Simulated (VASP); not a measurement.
Set up this calculation in VASP 6.6.1, as the native input.

```
Task                   : single point
Functional             : PBE
Potentials or basis    : VASP PAW PBE potentials, release 64 (Si, Sn_d)
Cutoff                 : 500 eV
k mesh                 : 4 × 4 × 3
Occupations            : gaussian, width 0.2 eV
Spin                   : no spin polarisation
Dipole correction      : no
Further INCAR settings : ALGO = Normal; EDIFF = 1e-06; NBANDS = 28
```

The structure of Si3Sn2 lies in POSCAR:

```
Si3Sn2
1.0
    4.6922796634      0.0000000000      0.0000000000
   -2.3461398317      4.0636333902      0.0000000000
    0.0000000000      0.0000000000      5.9019622396
Si Sn
3 2
Direct
    0.0000000000      0.0000000000      0.0000000000
    0.3333333333      0.6666666667      0.8199789324
    0.6666666667      0.3333333333      0.1800210676
    0.3333333333      0.6666666667      0.3080872823
    0.6666666667      0.3333333333      0.6919127177
```

The cell was generated, and may not be a known phase.

One way to write it, as run:

INCAR

```
ALGO = Normal
EDIFF = 1E-6
ENCUT = 500
GGA = PE
GGA_COMPAT = False
ISIF = 2
ISMEAR = 0
LASPH = True
LCHARG = False
LREAL = False
LWAVE = False
NBANDS = 28
NELM = 120
PREC = Accurate
SIGMA = 0.2
```

KPOINTS

```
k-points
0
Gamma
  4 4 3
```

Potentials or basis: VASP PAW PBE potentials, release 64 (Si, Sn_d).

The run is started by

```sh
$ cat potpaw_PBE.64/Si/POTCAR potpaw_PBE.64/Sn_d/POTCAR > POTCAR
$ mpirun -np 1 vasp_std > vasp.out
```

It gave:

| Item | Value |
| --- | --- |
| Pressure | -0.2 GPa |
| Largest force | 0.028 eV/Å |
| Band gap on the k mesh | zero (bands 20 and 21 overlap by 0.83 eV) |

Caveat: the k points lie up to 0.39 Å⁻¹ apart, too coarse for converged energies and pressures of a metal; spin-orbit coupling is left out, which moves the levels of the heavy elements.

It took 21 s on 1 thread of Intel Xeon 8481C, with other jobs on the host, peak memory 0.24 GiB.
